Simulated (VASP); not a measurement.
Write the native input for VASP 6.6.1 that does the following.

```
Task                   : single point
Functional             : PBE
Potentials or basis    : VASP PAW PBE potentials, release 64 (Pt)
Cutoff                 : 400 eV
k mesh                 : 15 × 15 × 1
Occupations            : fermi-dirac, width 0.05 eV
Spin                   : no spin polarisation
Dipole correction      : yes
Further INCAR settings : ALGO = Normal; EDIFF = 1e-06; NBANDS = 11; NELMDL = -8
```

The structure of Pt lies in POSCAR:

```
Pt
1.0
    2.6068078726      0.0000000000      0.0000000000
   -1.3034039363      2.2575618404      0.0000000000
    0.0000000000      0.0000000000     16.0000000000
Pt
1
Direct
    0.0000000000      0.0000000000      0.5000000000
```

These files were run (other wordings do the same):

INCAR

```
SYSTEM = Pt
  ALGO = Normal
  DIPOL = 0.5 0.5 0.500
  EDIFF = 1E-6
  ENCUT = 400
  GGA = PE
  GGA_COMPAT = .False.
  IDIPOL = 3
  ISIF = 2
  ISMEAR = -1
  LASPH = .True.
  LCHARG = .True.
  LDIPOL = .True.
  LELF = .True.
  LREAL = .False.
  LVACPOTAV = .True.
  LVHAR = .True.
  LWAVE = .False.
  NBANDS = 11
  NELM = 120
  NELMDL = -8
  PREC = Accurate
  SIGMA = 0.05
```

KPOINTS

```
k-points
0
Gamma
  15 15 1
  0 0 0
```

Potentials or basis: VASP PAW PBE potentials, release 64 (Pt).

Command:

```sh
$ cat potpaw_PBE.64/Pt/POTCAR > POTCAR
$ mpirun -np 1 vasp_std > vasp.out
```

Results of the run:

| Property | Result |
| --- | --- |
| Band gap on the k mesh | zero (bands 5 and 6 overlap by 1.61 eV) |

Caveat: spin-orbit coupling is left out, which moves the levels of the heavy elements.

Wall time 46 s on 1 thread of Intel(R) Xeon(R) Processor (Emerald Rapids), on a shared host, peak memory 0.18 GiB.
